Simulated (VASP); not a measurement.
Input of a VASP 6.6.1 run:

The input POSCAR:

```
Pb
1.0
    3.4800000000      0.0000000000      0.0000000000
   -1.7400000000      3.0137684052      0.0000000000
    0.0000000000      0.0000000000      5.5900000000
Pb
2
Direct
    0.6666666667      0.3333333333      0.7500000000
    0.3333333333      0.6666666667      0.2500000000
```

INCAR.step1

```
ALGO     = Normal         # electronic algorithm
EDIFF    = 1E-4           # SCF threshold, eV
ENCUT    = 600            # plane-wave cutoff, eV
GGA      = PE             # functional
ISMEAR   = -1             # smearing method
LASPH    = T              # aspherical terms in the spheres
LCHARG   = F              # write CHGCAR
LREAL    = F              # projectors in reciprocal space
LWAVE    = T              # write WAVECAR
NELM     = 80             # most SCF steps
PREC     = Accurate       # precision mode
SIGMA    = 0.05           # smearing width, eV
```

File INCAR.step2:

```
ALGO     = Normal         # electronic algorithm
EDIFF    = 1E-6           # SCF threshold, eV
EDIFFG   = -0.01          # ionic threshold
ENCUT    = 600            # plane-wave cutoff, eV
IBRION   = 2              # ionic algorithm
ISIF     = 3              # what is computed and relaxed
ISMEAR   = -1             # smearing method
ISTART   = 1            
LASPH    = T              # aspherical terms in the spheres
LCHARG   = F              # write CHGCAR
LMIXTAU  = T            
LREAL    = F              # projectors in reciprocal space
LWAVE    = F              # write WAVECAR
METAGGA  = R2SCAN         # meta-GGA
NELM     = 80             # most SCF steps
NSW      = 60             # ionic steps
PREC     = Accurate       # precision mode
SIGMA    = 0.05           # smearing width, eV
```

File KPOINTS:

```
k-points
0
Gamma
  9 9 5
```

Potentials or basis: VASP PAW PBE potentials, release 64 (Pb_d).

Launch:

```console
$ cat potpaw_PBE.64/Pb_d/POTCAR > POTCAR
$ cp INCAR.step1 INCAR
$ mpirun -np 1 vasp_std > vasp.out
$ cp INCAR.step2 INCAR
$ mpirun -np 1 vasp_std > vasp.out
```

Q: Estimate the relaxed cell.

A: a = 3.469 Å, b = 3.469 Å, c = 5.934 Å, α = 90.00°, β = 90.00°, γ = 120.00°.

Q: Estimate the band gap on the k mesh.

A: Zero (bands 14 and 15 overlap by 8.13 eV).

Final structure:
```
CELL_PARAMETERS angstrom
3.46949 0.00000 0.00000
-1.73474 3.00466 0.00000
0.00000 0.00000 5.93411
ATOMIC_POSITIONS crystal
Pb 0.66667 0.33333 0.75000
Pb 0.33333 0.66667 0.25000
```

Caveat: spin-orbit coupling is left out, which moves the levels of the heavy elements. Zero-point motion and thermal expansion aren't in these numbers.

A run of the r2SCAN cell relaxation behind this (2 atoms in its input) needed 7.9 min on one MPI rank of Intel Xeon 6975P-C (Granite Rapids). The host was shared with other jobs.
